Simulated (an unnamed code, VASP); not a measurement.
One calculation of TaN, two programs

```
CELL_PARAMETERS angstrom
3.38834 0.00000 0.00000
-1.69417 2.11549 0.00000
0.00000 0.00000 7.01803
ATOMIC_POSITIONS crystal
Ta 0.33333 0.66667 0.03049
Ta 0.66667 0.33333 0.53049
N 0.33333 0.66667 0.35451
N 0.66667 0.33333 0.85451
```

Change from the starting cell: strain +e along x and -e along y +0.1500, strain +e along z and -e/2 along x and y +0.1500.

Alike in both runs: task single point; functional PBE; k mesh 15 × 15 × 8; occupations gaussian, width 0.15 eV; no spin polarisation.

```csv
,VASP,unnamed code
version,VASP 6.6.1,unnamed code
potentials or method,"VASP PAW PBE potentials, release 64 (Ta_pv, N)","scalar-relativistic, plane waves, PAW"
plane-wave cutoff (eV),520,520
valence electrons in the cell,32,36
```

|  | VASP | unnamed code | unnamed code less VASP |
| --- | --- | --- | --- |
| gap on the k mesh at the Fermi level (eV) | none | none | - |
| pressure (GPa) | 21.7 | 20.6 | -1.06 |
| traceless stress, the component that is largest in VASP (GPa) | 55.32 | 54.98 | -0.333 |
| rms of the force components (eV/Å) | 2.160 | 2.080 | -0.0798 |

Atom by atom the forces differ by 0.080 eV/Å (rms over components). A gap of «none» marks a metal or a gap that the smearing closes. VASP's potentials hold 32 valence electrons a cell and the unnamed code's 36, so a difference there can come from the potentials and not from the codes.

Spin-orbit coupling is off throughout.

Cost of the runs:

|  | VASP | unnamed code |
| --- | --- | --- |
| wall time | not given | 44 s |
| run on | 1 core | 2 threads |
| processor | Intel Xeon 6975P-C (Granite Rapids) | Arm Neoverse N1 |
| launch command | `mpirun -np 1 vasp_std > vasp.out` | `dft run input.yaml --threads 2 --pin off --max-ram 4096MiB --backend cpu --events-out ev --progress --plain --runs-dir out` |

Each time is that of a single run on a host shared with other jobs, which can slow it. A run may also have computed things that aren't shown. The unnamed code was a development build.
